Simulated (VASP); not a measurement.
Write the native input for VASP 6.6.1 that does the following.

| Property | Result |
| --- | --- |
| Task | relaxation of the atoms |
| Functional | PBE |
| Potentials or basis | VASP PAW PBE potentials, release 64 (W_sv, N) |
| Cutoff | 520 eV |
| k mesh | 8 × 8 × 1 |
| Occupations | gaussian, width 0.1 eV |
| Spin | no spin polarisation |
| Dipole correction | yes |
| Atoms held fixed (from 0) | [0, 1, 2, 3] |
| Further INCAR settings | ALGO = Fast; EDIFF = 1e-06; IBRION = 2; EDIFFG = -0.025; NSW = 36 |
| Atoms held along some axes (from 0) | atom 4 along a and b |

The structure of W4N lies in POSCAR:

```
W4N
1.0
    3.1836991688      0.0000000000      0.0000000000
    0.0000000000      3.1836991688      0.0000000000
    0.0000000000      0.0000000000     20.1425775749
W N
4 1
Selective dynamics
Direct
    0.5000000000      0.5000000000      0.1985843165  F F F
    0.0000000000      0.0000000000      0.2776134069  F F F
    0.5000000000      0.5000000000      0.3599451800  F F F
    0.0000000000      0.0000000000      0.4290700901  F F F
    0.0000000000      0.5000000000      0.4896383066  F F T
```

The input as run:

INCAR

```
SYSTEM = W4N
PREC = Accurate ; ENCUT = 520
EDIFF = 1E-6 ; ISMEAR = 0
SIGMA = 0.1 ; LREAL = .FALSE.
LASPH = .TRUE. ; NELM = 60
ALGO = Fast ; ISIF = 2
LWAVE = .FALSE. ; LCHARG = .FALSE.
LDIPOL = .TRUE. ; IDIPOL = 3
DIPOL = 0.5 0.5 0.351 ; GGA = PE
IBRION = 2 ; NSW = 36
EDIFFG = -0.025
```

KPOINTS

```
Automatic mesh
0
G
  8 8 1
  0 0 0
```

Potentials or basis: VASP PAW PBE potentials, release 64 (W_sv, N).

Run with:

```console
$ cat potpaw_PBE.64/W_sv/POTCAR potpaw_PBE.64/N/POTCAR > POTCAR
$ mpirun -np 1 vasp_std > vasp.out
```

It gave:

* Energy gained by relaxing: 42.5 meV/atom
* Ionic steps: 3
* Band gap on the k mesh: zero (an odd number of electrons rules out a gap without spin polarisation)

Caveat: spin-orbit coupling is left out, which moves the levels of the heavy elements.

Wall time 20 min on 1 thread of Oxide Virtual Turin-like Processor, with other jobs on the host, peak memory 0.34 GiB.
